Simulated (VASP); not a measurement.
# Be2AlI (P-4m2) in VASP: a series of runs

Be2AlI is run at these levels: PBE; tasks: single point.

Program: VASP 6.6.1. These are calculated values, not measurements. Logs are shortened: lines on timing, memory, paths and dates and some standing lists are left out, and cuts for length are marked.

## 1. The cell of the first run

It takes space group P-4m2 (No. 115, tetragonal). Conventional cell: a = 3.541 Å, b = 3.541 Å, c = 6.760 Å, α = 90.00°, β = 90.00°, γ = 90.00°. Be (site symmetry 2mm) has 2 Al at 2.42 Å and 2 I at 2.47 Å within 3.2 Å. Al (site symmetry -4m2) has 4 Be at 2.42 Å within 3.2 Å. Within 3.3 Å of I (site symmetry -4m2) lie 4 Be at 2.47 Å.

The cell was generated, and may not be a known phase.

## 2. Single point, PBE

Contents of INCAR:

```
PREC = Accurate
ENCUT = 600
EDIFF = 1E-6
ISMEAR = 0
SIGMA = 0.1
LREAL = F
LASPH = T
NELM = 120
ALGO = Normal
ISIF = 2
LWAVE = F
LCHARG = T
GGA = PE
LELF = T
LVHAR = T
NBANDS = 15
GGA_COMPAT = F
```

Contents of KPOINTS:

```
Automatic mesh
0
Gamma
  6 6 4
```

Contents of POSCAR:

```
Be2AlI
1.0
    3.5408508182      0.0000000000      0.0000000000
    0.0000000000      3.5408508182      0.0000000000
    0.0000000000      0.0000000000      6.7598619933
Be Al I
2 1 1
Direct
    0.5000000000      0.0000000000      0.7552722324
    0.0000000000      0.5000000000      0.2447277676
    0.5000000000      0.5000000000      0.0000000000
    0.0000000000      0.0000000000      0.5000000000
```

Potentials or basis: VASP PAW PBE potentials, release 64 (Be, Al, I).

Run with:

```bash
$ cat potpaw_PBE.64/Be/POTCAR potpaw_PBE.64/Al/POTCAR potpaw_PBE.64/I/POTCAR > POTCAR
$ mpirun -np 1 vasp_std > vasp.out
```

OUTCAR:

```text
PREC = Accurate
   ENCUT = 600
   EDIFF = 1E-6
   ISMEAR = 0
   LREAL = F
   LASPH = T
   NELM = 120
   ISIF = 2
   GGA = PE

 ion  position               nearest neighbor table
   1  0.500  0.000  0.755-   3 2.42   3 2.42   4 2.47   4 2.47
   2  0.000  0.500  0.245-   3 2.42   3 2.42   4 2.47   4 2.47
   3  0.500  0.500  0.000-   1 2.42   2 2.42   1 2.42   2 2.42
   4  0.000  0.000  0.500-   1 2.47   2 2.47   2 2.47   1 2.47

  LATTYP: Found a simple tetragonal cell.
 ALAT       =     3.5408508182
 C/A-ratio  =     1.9091066923

  Lattice vectors:

 A1 = (   3.5408508182,   0.0000000000,   0.0000000000)
 A2 = (   0.0000000000,   3.5408508182,   0.0000000000)
 A3 = (   0.0000000000,   0.0000000000,   6.7598619933)

Analysis of symmetry for initial positions (statically):
=====================================================================
 Subroutine PRICEL returns:
 Original cell was already a primitive cell.

 Routine SETGRP: Setting up the symmetry group for a
 simple tetragonal supercell.

 Subroutine GETGRP returns: Found  8 space group operations
 (whereof  8 operations were pure point group operations)
 out of a pool of 16 trial point group operations.

The static configuration has the point symmetry D_2d.

Analysis of symmetry for dynamics (positions and initial velocities):
=====================================================================
 Subroutine PRICEL returns:
 Original cell was already a primitive cell.

 Routine SETGRP: Setting up the symmetry group for a
 simple tetragonal supercell.

 Subroutine GETGRP returns: Found  8 space group operations
 (whereof  8 operations were pure point group operations)
 out of a pool of 16 trial point group operations.

The dynamic configuration has the point symmetry D_2d.

 Subroutine INISYM returns: Found  8 space group operations
 (whereof  8 operations are pure point group operations),
 and found     1 'primitive' translations

----------------------------------------------------------------------------------------

                                     Primitive cell

  volume of cell :      84.7526

  direct lattice vectors                    reciprocal lattice vectors
     3.540850818  0.000000000  0.000000000     0.282417998  0.000000000  0.000000000
     0.000000000  3.540850818  0.000000000     0.000000000  0.282417998  0.000000000
     0.000000000  0.000000000  6.759861993     0.000000000  0.000000000  0.147932014

  length of vectors
     3.540850818  3.540850818  6.759861993     0.282417998  0.282417998  0.147932014

  position of ions in fractional coordinates (direct lattice)
     0.500000000  0.000000000  0.755272232
     0.000000000  0.500000000  0.244727768
     0.500000000  0.500000000  0.000000000
     0.000000000  0.000000000  0.500000000

  ion indices of the primitive-cell ions
   primitive index   ion index
                 1           1
                 2           2
                 3           3
                 4           4

----------------------------------------------------------------------------------------

 KPOINTS: Automatic mesh

Automatic generation of k-mesh.
 Grid dimensions read from file:
 generate k-points for:    6    6    4

 Generating k-lattice:

  Cartesian coordinates                     Fractional coordinates (reciprocal lattice)
     0.047069666  0.000000000  0.000000000     0.166666667  0.000000000  0.000000000
     0.000000000  0.047069666  0.000000000     0.000000000  0.166666667  0.000000000
     0.000000000  0.000000000  0.036983004     0.000000000  0.000000000  0.250000000

  Length of vectors
     0.047069666  0.047069666  0.036983004

  Shift w.r.t. Gamma in fractional coordinates (k-lattice)
     0.000000000  0.000000000  0.000000000

 Subroutine IBZKPT returns following result:
 ===========================================

 Found     30 irreducible k-points:

 Following reciprocal coordinates:
            Coordinates               Weight
  0.000000  0.000000  0.000000      1.000000
  0.166667  0.000000  0.000000      4.000000
  0.333333  0.000000  0.000000      4.000000
  0.500000  0.000000  0.000000      2.000000
  0.166667  0.166667  0.000000      4.000000
  0.333333  0.166667  0.000000      8.000000
[... 16 lines left out ...]
  0.333333  0.000000  0.500000      4.000000
  0.500000  0.000000  0.500000      2.000000
 [... further k-points ...]
   k-points           NKPTS =     30   k-points in BZ     NKDIM =     30   number of bands    NBANDS=     15
   number of dos      NEDOS =    301   number of ions     NIONS =      4
   total plane-waves  NPLWV =  42336
   dimension x,y,z NGX =    28 NGY =   28 NGZ =   54
   dimension x,y,z NGXF=    56 NGYF=   56 NGZF=  108
   ions per type =               2   1   1
   NGX,Y,Z   is equivalent  to a cutoff of  13.15, 13.15, 13.28 a.u.
   NGXF,Y,Z  is equivalent  to a cutoff of  26.29, 26.29, 26.56 a.u.
 SYSTEM =  unknown system
   PREC   = accura    normal or accurate (medium, high low for compatibility)
   ISTART =      0    job   : 0-new  1-cont  2-samecut
   ICHARG =      2    charge: 1-file 2-atom 10-const
   ISPIN  =      1    spin polarized calculation?
   LNONCOLLINEAR =      F non collinear calculations
   LSORBIT =      F    spin-orbit coupling
   LASPH  =      T    aspherical Exc in radial PAW
   ENCUT  =  600.0 eV  44.10 Ry    6.64 a.u.   7.07  7.07 13.50*2*pi/ulx,y,z
   NELM   =    120;   NELMIN=  2; NELMDL= -5     # of ELM steps
   EDIFF  = 0.1E-05   stopping-criterion for ELM
   LREAL  =      F    real-space projection
   EDIFFG = 0.1E-04   stopping-criterion for IOM
   NSW    =      0    number of steps for IOM
   IBRION =     -1    ionic relax: 0-MD 1-quasi-New 2-CG
   NFREE  =      0    steps in history (QN), initial steepest desc. (CG)
   ISIF   =      2    stress and relaxation
   ISYM   =      2    0-nonsym 1-usesym 2-fastsym
   POTIM  = 0.5000    time-step for ionic-motion
   TEBEG  =    0.0;   TEEND  =   0.0 temperature during run
   PSTRESS=    0.0 pullay stress
   NELECT =      14.0000    total number of electrons
   NUPDOWN=      -1.0000    fix difference up-down
   EMIN   =  10.00;   EMAX   =-10.00  energy-range for DOS
   EFERMI =   0.00;   METHOD = LEGACY
   ISMEAR =     0;   SIGMA  =   0.10  broadening in eV -4-tet -1-fermi 0-gaus
   EFERMI_NEDOS =   21; number of points for ismear=-14 and -15
   IALGO  =     38    algorithm
   IMIX   =      4    mixing-type and parameters
     AMIX     =   0.40;   BMIX     =  1.00
     AMIX_MAG =   1.60;   BMIX_MAG =  1.00
  volume/ion in A,a.u.               =      21.19       142.98
  Fermi-wavevector in a.u.,A,eV,Ry     =   0.898255  1.697456 10.978033  0.806863
  Thomas-Fermi vector in A             =   2.020942
   LORBIT       =      0    0 simple, 1 ext, 2 COOP (PROOUT), +10 PAW based schemes
   GGA     = PE    functional components
   LHFCALC =     F    Hartree Fock is set to
   AEXX    =    0.0000 exact exchange contribution
   IVDW    =     0    specifies the selected vdW correction
   LEPSILON=     F    determine dielectric tensor
   LRPA    =     F    only Hartree local field effects (RPA)
 non-spin polarized calculation
 Gauss-broadening in eV      SIGMA  =   0.10
  energy-cutoff  :      600.00
  volume of cell :       84.75
 maximum number of plane-waves:      2854
   NGX = 15   NGY = 15   NGZ = 27

 number of electron      14.0000002 magnetization

 Free energy of the ion-electron system (eV)
  ---------------------------------------------------
  ext. energy  EPLUGINS =         0.00000000
  ---------------------------------------------------
  free energy    TOTEN  =       -10.57067498 eV

  energy without entropy =      -10.57067419  energy(sigma->0) =      -10.57067459

 E-fermi :   4.9430     XC(G=0):  -8.8692

 val. band max:        4.6436086237   @ k =   0.5000   0.3333   0.2500
 cond. band min:       5.2311022097   @ k =   0.1667   0.0000   0.5000
 fundamental gap:      0.5874935860
 Fermi energy:         4.9430101316

 k-point     1 :       0.0000    0.0000    0.0000
  band No.  band energies     occupation
      1     -10.8406      2.00000
      2      -2.2775      2.00000
      3      -1.7007      2.00000
      4       1.6783      2.00000
      5       1.6783      2.00000
      6       4.1004      2.00000
      7       6.6281      0.00000
      8       7.5418      0.00000
      9       7.7747      0.00000
     10       7.7747      0.00000
     11       8.4811      0.00000
     12       8.4811      0.00000
     13       9.2821      0.00000
     14       9.8414      0.00000
     15      12.5877      0.00000

 k-point     2 :       0.1667    0.0000    0.0000
  band No.  band energies     occupation
      1     -10.6718      2.00000
      2      -2.0804      2.00000
      3      -1.4732      2.00000
      4       0.3052      2.00000
      5       1.8267      2.00000
      6       3.9299      2.00000
      7       5.8553      0.00000
      8       7.1548      0.00000
      9       7.5762      0.00000
     10       7.8643      0.00000
     11       8.7159      0.00000
     12       8.7677      0.00000
     13       9.9975      0.00000
     14      10.9164      0.00000
     15      13.0480      0.00000
[... 365 lines left out ...]
      3      -1.7089      2.00000
      4       0.2859      2.00000
      5       2.1675      2.00000
      6       3.0763      2.00000
      7       3.7020      2.00000
      8       6.8949      0.00000
      9       7.1759      0.00000
     10       7.6936      0.00000
     11       8.4296      0.00000
     12       9.8913      0.00000
     13      11.6470      0.00000
     14      12.0705      0.00000
     15      12.5420      0.00000

 k-point    24 :       0.5000    0.0000    0.5000
  band No.  band energies     occupation
      1     -10.0540      2.00000
      2      -2.6419      2.00000
      3      -1.3372      2.00000
      4      -0.0899      2.00000
      5       2.3491      2.00000
      6       2.9020      2.00000
      7       4.1339      2.00000
      8       5.7335      0.00000
      9       6.3297      0.00000
     10       8.0646      0.00000
     11       8.7961      0.00000
     12       9.6085      0.00000
     13      11.5896      0.00000
     14      12.2743      0.00000
     15      12.5984      0.00000

 [... further k-points ...]

------------------------ aborting loop because EDIFF is reached ----------------------------------------

  FORCE on cell =-STRESS in cart. coord.  units (eV):
  Direction    XX          YY          ZZ          XY          YZ          ZX
  --------------------------------------------------------------------------------------
  -------------------------------------------------------------------------------------
  Total        0.1267816      0.1267816     -0.1700597      0.0000000      0.0000000      0.0000000
  in kB        2.3967011      2.3967011     -3.2148373      0.0000000      0.0000000      0.0000000
  external PRESSURE =       0.5261883 kB  Pullay stress =       0.0000000 kB

 VOLUME and BASIS-vectors are now :
 -----------------------------------------------------------------------------
  energy-cutoff  :      600.00
  volume of cell :       84.75
      direct lattice vectors                 reciprocal lattice vectors
     3.540850818  0.000000000  0.000000000     0.282417998  0.000000000  0.000000000
     0.000000000  3.540850818  0.000000000     0.000000000  0.282417998  0.000000000
     0.000000000  0.000000000  6.759861993     0.000000000  0.000000000  0.147932014

 POSITION                                       TOTAL-FORCE (eV/Angst)
 -----------------------------------------------------------------------------------
      1.77043      0.00000      5.10554         0.000000      0.000000      0.018538
      0.00000      1.77043      1.65433         0.000000      0.000000     -0.018538
      1.77043      1.77043      0.00000         0.000000     -0.000000      0.000000
      0.00000      0.00000      3.37993        -0.000000      0.000000      0.000000
 -----------------------------------------------------------------------------------
    total drift:                                0.000000      0.000000      0.000000

  FREE ENERGIE OF THE ION-ELECTRON SYSTEM (eV)
  ---------------------------------------------------
  free  energy   TOTEN  =       -10.5706749839 eV

  energy  without entropy=      -10.5706741902  energy(sigma->0) =      -10.57067459
```

It took 38 s on 1 thread of Intel Xeon (Emerald Rapids), shared host; peak memory 0.22 GiB.

Results:

* Free energy: -10.5707 eV
* Pressure: 0.1 GPa
* Largest force: 0.019 eV/Å
* Band gap on the k mesh: zero (bands 7 and 8 overlap by 3.78 eV)

Forces on the atoms (eV/Å):
```
Be   0.000  0.000  0.019
Be   0.000  0.000 -0.019
Al   0.000  0.000  0.000
I    0.000  0.000  0.000
```

Caveat: spin-orbit coupling is left out, which moves the levels of the heavy elements.

## 3. Single point, PBE

This run uses another cell than the first one, of 21.45 Å³/atom.

Contents of INCAR:

```
SYSTEM = Be2AlI
PREC = Accurate
ENCUT = 600
EDIFF = 1E-6
ISMEAR = 0
SIGMA = 0.1
LREAL = .FALSE.
LASPH = .TRUE.
NELM = 120
ALGO = Normal
ISIF = 2
LWAVE = .FALSE.
LCHARG = .FALSE.
GGA = PE
NBANDS = 15
GGA_COMPAT = .FALSE.
```

Contents of KPOINTS:

```
regular mesh
0
G
  4 4 4
  0 0 0
```

Contents of POSCAR:

```
Be2AlI
1.0
    3.5884313244      0.0000000000      0.0000000000
    0.0000000000      3.5884313244      0.0000000000
    0.0000000000      0.0000000000      6.6621602122
Be Al I
2 1 1
Direct
    0.5000000000      0.0000000000      0.7558910313
    0.0000000000      0.5000000000      0.2441089687
    0.5000000000      0.5000000000      0.0000000000
    0.0000000000      0.0000000000      0.5000000000
```

Potentials or basis: VASP PAW PBE potentials, release 64 (Be, Al, I).

Run with:

```bash
$ cat potpaw_PBE.64/Be/POTCAR potpaw_PBE.64/Al/POTCAR potpaw_PBE.64/I/POTCAR > POTCAR
$ mpirun -np 1 vasp_std > vasp.out
```

Wall time 25 s (1 thread of Intel Xeon (Emerald Rapids), shared host); peak memory 0.23 GiB.

The run converged. Its results:

```yaml
Free_energy: -10.2424 eV
Pressure: 0.1 GPa
Largest_force: 0.006 eV/Å
Band_gap_on_the_k_mesh: zero (bands 7 and 8 overlap by 3.69 eV)
```

Forces on the atoms (eV/Å):
```
Be   0.000  0.000  0.006
Be   0.000  0.000 -0.006
Al   0.000  0.000  0.000
I    0.000  0.000  0.000
```

Stress tensor (GPa, compression positive):
```
-0.01  0.00  0.00
 0.00 -0.01  0.00
 0.00  0.00  0.26
```

Levels at points of the mesh, in eV from the Fermi level:
```csv
k point,band 3,band 4,band 5,band 6,band 7,band 8,band 9,band 10,band 11,band 12
"(0.00, 0.00, 0.00)",-6.50,-3.32,-3.32,-0.60,1.69,2.55,2.72,2.72,3.50,3.50
"(0.50, 0.00, 0.00)",-5.92,-4.35,-2.91,-2.69,-2.21,2.89,3.15,3.76,4.10,4.80
"(0.50, 0.50, 0.00)",-6.58,-5.13,-3.31,-1.39,-1.39,-0.61,0.86,1.55,1.55,1.70
"(0.00, 0.00, 0.50)",-4.71,-3.29,-3.29,-2.59,1.89,1.89,2.52,2.53,5.03,5.13
"(0.50, 0.00, 0.50)",-6.16,-4.99,-2.69,-1.89,-0.66,1.00,1.64,2.95,3.75,4.59
"(0.50, 0.50, 0.50)",-6.56,-5.23,-3.07,-1.70,-1.70,-1.52,2.75,2.97,3.08,3.08
```

Caveat: the k points lie up to 0.44 Å⁻¹ apart, too coarse for converged energies and pressures of a metal; spin-orbit coupling is left out, which moves the levels of the heavy elements.

The gap in the log of VASP goes by the Fermi energy; the results here count the filled bands.